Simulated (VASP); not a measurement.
# LuGaAs2 (P4/mmm) in VASP: single point with PBE

Aim: the single point of LuGaAs2 with PBE.

All numbers are computed with VASP 6.6.1; they aren't measurements. Logs are shortened: lines on timing, memory, paths and dates and some standing lists are left out, and cuts for length are marked.

**1. The cell of the first run**

Symmetry: P4/mmm, No. 123, tetragonal system. The conventional cell has a = 3.898 Å, b = 3.898 Å, c = 5.712 Å, α = 90.00°, β = 90.00°, γ = 90.00°. Within 3.6 Å of Ga (site symmetry 4/mmm) lie 6 As at 2.76 to 2.86 Å. Within 3.6 Å of As (site symmetry 4/mmm) lie 4 Lu at 2.76 Å and 2 Ga at 2.86 Å. Within 3.6 Å of As (site symmetry 4/mmm) lie 4 Ga at 2.76 Å and 2 Lu at 2.86 Å. Within 3.6 Å of Lu (site symmetry 4/mmm) lie 6 As at 2.76 to 2.86 Å.

**2. Single point, PBE, non-collinear spin, zero start, spin-orbit coupling**

Contents of INCAR:

```
  ALGO = Normal
  EDIFF = 1E-6
  ENCUT = 520
  GGA = PE
  GGA_COMPAT = F
  ISIF = 2
  ISMEAR = -1
  LASPH = T
  LCHARG = T
  LORBIT = 11
  LORBMOM = T
  LREAL = F
  LSORBIT = T
  LVHAR = T
  LWAVE = F
  MAGMOM = 0 0 0 0 0 0 0 0 0 0 0 0
  NBANDS = 62
  NELM = 150
  PREC = Accurate
  SIGMA = 0.02
```

Contents of KPOINTS:

```
k-points
0
Gamma
  6 6 4
```

Contents of POSCAR:

```
LuGaAs2
1.0
    3.8976304098      0.0000000000      0.0000000000
    0.0000000000      3.8976304098      0.0000000000
    0.0000000000      0.0000000000      5.7118711173
Ga As Lu
1 2 1
Direct
    0.0000000000      0.0000000000      0.0000000000
    0.0000000000      0.0000000000      0.5000000000
    0.5000000000      0.5000000000      0.0000000000
    0.5000000000      0.5000000000      0.5000000000
```

Potentials or basis: VASP PAW PBE potentials, release 64 (Ga_d, As, Lu).

Launch:

```sh
cat potpaw_PBE.64/Ga_d/POTCAR potpaw_PBE.64/As/POTCAR potpaw_PBE.64/Lu/POTCAR > POTCAR
mpirun -np 1 vasp_ncl > vasp.out
```

OUTCAR:

```text
EDIFF = 1E-6
   ENCUT = 520
   GGA = PE
   ISIF = 2
   ISMEAR = -1
   LASPH = T
   LORBIT = 11
   LREAL = F
   LSORBIT = T
   NELM = 150
   PREC = Accurate

 ion  position               nearest neighbor table
   1  0.000  0.000  0.000-   3 2.76   3 2.76   3 2.76   3 2.76   2 2.86   2 2.86
   2  0.000  0.000  0.500-   4 2.76   4 2.76   4 2.76   4 2.76   1 2.86   1 2.86
   3  0.500  0.500  0.000-   1 2.76   1 2.76   1 2.76   1 2.76   4 2.86   4 2.86
   4  0.500  0.500  0.500-   2 2.76   2 2.76   2 2.76   2 2.76   3 2.86   3 2.86

  LATTYP: Found a simple tetragonal cell.
 ALAT       =     3.8976304098
 C/A-ratio  =     1.4654727403

  Lattice vectors:

 A1 = (   3.8976304098,   0.0000000000,   0.0000000000)
 A2 = (   0.0000000000,   3.8976304098,   0.0000000000)
 A3 = (   0.0000000000,   0.0000000000,   5.7118711173)

Analysis of symmetry for initial positions (statically):
=====================================================================
 Subroutine PRICEL returns:
 Original cell was already a primitive cell.

 Routine SETGRP: Setting up the symmetry group for a
 simple tetragonal supercell.

 Subroutine GETGRP returns: Found 16 space group operations
 (whereof 16 operations were pure point group operations)
 out of a pool of 16 trial point group operations.

The static configuration has the point symmetry D_4h.

Analysis of symmetry for dynamics (positions and initial velocities):
=====================================================================
 Subroutine PRICEL returns:
 Original cell was already a primitive cell.

 Routine SETGRP: Setting up the symmetry group for a
 simple tetragonal supercell.

 Subroutine GETGRP returns: Found 16 space group operations
 (whereof 16 operations were pure point group operations)
 out of a pool of 16 trial point group operations.

The dynamic configuration has the point symmetry D_4h.

Analysis of structural, dynamic, and magnetic symmetry:
=====================================================================
 Subroutine PRICEL returns:
 Original cell was already a primitive cell.

 Routine SETGRP: Setting up the symmetry group for a
 simple tetragonal supercell.

 Subroutine GETGRP returns: Found 16 space group operations
 (whereof 16 operations were pure point group operations)
 out of a pool of 16 trial point group operations.

The overall configuration has the point symmetry D_4h.

 Subroutine INISYM returns: Found 16 space group operations
 (whereof 16 operations are pure point group operations),
 and found     1 'primitive' translations

----------------------------------------------------------------------------------------

                                     Primitive cell

  volume of cell :      86.7720

  direct lattice vectors                    reciprocal lattice vectors
     3.897630410  0.000000000  0.000000000     0.256566143  0.000000000  0.000000000
     0.000000000  3.897630410  0.000000000     0.000000000  0.256566143  0.000000000
     0.000000000  0.000000000  5.711871117     0.000000000  0.000000000  0.175073978

  length of vectors
     3.897630410  3.897630410  5.711871117     0.256566143  0.256566143  0.175073978

  position of ions in fractional coordinates (direct lattice)
     0.000000000  0.000000000  0.000000000
     0.000000000  0.000000000  0.500000000
     0.500000000  0.500000000  0.000000000
     0.500000000  0.500000000  0.500000000

  ion indices of the primitive-cell ions
   primitive index   ion index
                 1           1
                 2           2
                 3           3
                 4           4

----------------------------------------------------------------------------------------

 KPOINTS: k-points

Automatic generation of k-mesh.
 Grid dimensions read from file:
[... 119 lines left out ...]
 cond. band min:       4.0710354440   @ k =   0.3333   0.1667   0.5000
 fundamental gap:      0.0263732925
 Fermi energy:         4.0678830671

 k-point     1 :       0.0000    0.0000    0.0000
  band No.  band energies     occupation
      1     -51.7489      1.00000
      2     -51.7489      1.00000
      3     -26.6798      1.00000
      4     -26.6798      1.00000
      5     -20.5140      1.00000
      6     -20.5140      1.00000
[... 1501 lines left out ...]
     59       8.9450      0.00000
     60       8.9450      0.00000

 [... further k-points ...]

 [bands above 60 left out]

------------------------ aborting loop because EDIFF is reached ----------------------------------------

  FORCE on cell =-STRESS in cart. coord.  units (eV):
  Direction    XX          YY          ZZ          XY          YZ          ZX
  --------------------------------------------------------------------------------------
  -------------------------------------------------------------------------------------
  Total        1.1531820      1.1531820      0.8831897      0.0000000     -0.0000000      0.0000000
  in kB       21.2926009     21.2926009     16.3074051      0.0000000     -0.0000000      0.0000000
  external PRESSURE =      19.6308690 kB  Pullay stress =       0.0000000 kB

 VOLUME and BASIS-vectors are now :
 -----------------------------------------------------------------------------
  energy-cutoff  :      520.00
  volume of cell :       86.77
      direct lattice vectors                 reciprocal lattice vectors
     3.897630410  0.000000000  0.000000000     0.256566143  0.000000000  0.000000000
     0.000000000  3.897630410  0.000000000     0.000000000  0.256566143  0.000000000
     0.000000000  0.000000000  5.711871117     0.000000000  0.000000000  0.175073978

 POSITION                                       TOTAL-FORCE (eV/Angst)
 -----------------------------------------------------------------------------------
      0.00000      0.00000      0.00000         0.000000      0.000000      0.000000
      0.00000      0.00000      2.85594         0.000000      0.000000      0.000000
      1.94882      1.94882      0.00000         0.000000      0.000000      0.000000
      1.94882      1.94882      2.85594         0.000000      0.000000      0.000000
 -----------------------------------------------------------------------------------
    total drift:                                0.000000      0.000000      0.000000

  FREE ENERGIE OF THE ION-ELECTRON SYSTEM (eV)
  ---------------------------------------------------
  free  energy   TOTEN  =       -19.9141724127 eV

  energy  without entropy=      -19.9099183463  energy(sigma->0) =      -19.91204538

 orbital moment (x)

 # of ion     p       d       f       tot
 ------------------------------------------------
  1         0.000  -0.000   0.000  -0.000
  2         0.000   0.000   0.000   0.000
  3         0.000  -0.000   0.000  -0.000
  4         0.000  -0.000   0.000   0.000
 ------------------------------------------------
            0.000  -0.000   0.000   0.000

 orbital moment (y)

 # of ion     p       d       f       tot
 ------------------------------------------------
  1         0.000   0.000   0.000   0.000
  2        -0.000   0.000   0.000   0.000
  3         0.000   0.000   0.000   0.000
  4         0.000   0.000   0.000   0.000
 ------------------------------------------------
           -0.000   0.000   0.000   0.000

 orbital moment (z)

 # of ion     p       d       f       tot
 ------------------------------------------------
  1         0.000   0.000   0.000   0.000
  2         0.000   0.000   0.000   0.000
  3        -0.000   0.000   0.000  -0.000
  4         0.000  -0.000   0.000  -0.000
 ------------------------------------------------
           -0.000  -0.000   0.000  -0.000

 Spin-Orbit-Coupling matrix elements

 Ion:    1  E_soc:     -0.0105978
 l=   1
     0.0000000    -0.0009281    -0.0010338
    -0.0009281     0.0000000    -0.0009281
    -0.0010338    -0.0009281     0.0000000
 l=   2
     0.0000000    -0.0001606     0.0000000    -0.0001606    -0.0006198
    -0.0001606     0.0000000    -0.0004859    -0.0001647    -0.0001657
     0.0000000    -0.0004859     0.0000000    -0.0004859     0.0000000
    -0.0001606    -0.0001647    -0.0004859     0.0000000    -0.0001657
    -0.0006198    -0.0001657     0.0000000    -0.0001657     0.0000000
 l=   3
     0.0000000     0.0000000     0.0000000     0.0000000     0.0000000     0.0000000     0.0000000
     0.0000000     0.0000000     0.0000000     0.0000000     0.0000000     0.0000000     0.0000000
     0.0000000     0.0000000     0.0000000     0.0000000     0.0000000     0.0000000     0.0000000
     0.0000000     0.0000000     0.0000000     0.0000000     0.0000000     0.0000000     0.0000000
[... 49 lines left out ...]
 l=   2
     0.0000000    -0.0006725     0.0000000    -0.0006725    -0.0035570
    -0.0006725     0.0000000    -0.0018601    -0.0003132    -0.0003496
     0.0000000    -0.0018601     0.0000000    -0.0018601     0.0000000
    -0.0006725    -0.0003132    -0.0018601     0.0000000    -0.0003496
    -0.0035570    -0.0003496     0.0000000    -0.0003496     0.0000000
 l=   3
     0.0000000    -0.0006701     0.0000000     0.0000000     0.0000000    -0.0006077    -0.0038593
    -0.0006701     0.0000000    -0.0010375     0.0000000    -0.0010375    -0.0015766    -0.0006701
     0.0000000    -0.0010375     0.0000000    -0.0024372    -0.0004270    -0.0009626     0.0000000
     0.0000000     0.0000000    -0.0024372     0.0000000    -0.0024372     0.0000000     0.0000000
     0.0000000    -0.0010375    -0.0004270    -0.0024372     0.0000000    -0.0009626     0.0000000
    -0.0006077    -0.0015766    -0.0009626     0.0000000    -0.0009626     0.0000000    -0.0006077
    -0.0038593    -0.0006701     0.0000000     0.0000000     0.0000000    -0.0006077     0.0000000

 total charge

# of ion       s       p       d       f       tot
--------------------------------------------------
    1        0.940   0.522   9.971   0.000  11.434
    2        1.227   1.629   0.021   0.000   2.877
    3        1.244   1.501   0.024   0.000   2.769
    4        2.248   6.102   0.881  13.997  23.228
--------------------------------------------------
tot          5.659   9.755  10.897  13.997  40.309

 magnetization (x)

# of ion       s       p       d       f       tot
--------------------------------------------------
    1       -0.000   0.000   0.000   0.000   0.000
    2       -0.000  -0.000  -0.000   0.000  -0.000
    3        0.000   0.000   0.000   0.000   0.000
    4        0.000  -0.000   0.000  -0.000  -0.000
--------------------------------------------------
tot         -0.000  -0.000  -0.000  -0.000  -0.000

 magnetization (y)

# of ion       s       p       d       f       tot
--------------------------------------------------
    1        0.000  -0.000   0.000   0.000  -0.000
    2       -0.000   0.000  -0.000   0.000  -0.000
    3        0.000   0.000   0.000   0.000   0.000
    4        0.000   0.000   0.000   0.000   0.000
--------------------------------------------------
tot         -0.000  -0.000   0.000   0.000   0.000

 magnetization (z)

# of ion       s       p       d       f       tot
--------------------------------------------------
    1        0.000   0.000   0.000   0.000   0.000
    2        0.000  -0.000  -0.000   0.000  -0.000
    3       -0.000   0.000   0.000   0.000  -0.000
    4       -0.000  -0.000  -0.000   0.000  -0.000
--------------------------------------------------
tot          0.000  -0.000  -0.000   0.000  -0.000
```

Run time: 4.4 min. Hardware: 1 thread of AMD EPYC 7R13 (Zen 3), shared host; peak memory 0.46 GiB.

What came out:

| Property | Result |
| --- | --- |
| Free energy | -19.9142 eV |
| Pressure | 2.0 GPa |
| Net moment | 0.00 μB per cell |
| Valence electrons inside the program's atomic spheres | Ga 11.43; As 2.88, 2.77; Lu 23.23 |

Stress tensor (GPa, compression positive):
```
2.13 0.00 0.00
0.00 2.13 0.00
0.00 0.00 1.63
```

Moments on the atoms (μB; x, y, z):
```
Ga  0.00 0.00 0.00
As  0.00 0.00 0.00
As  0.00 0.00 0.00
Lu  0.00 0.00 0.00
```
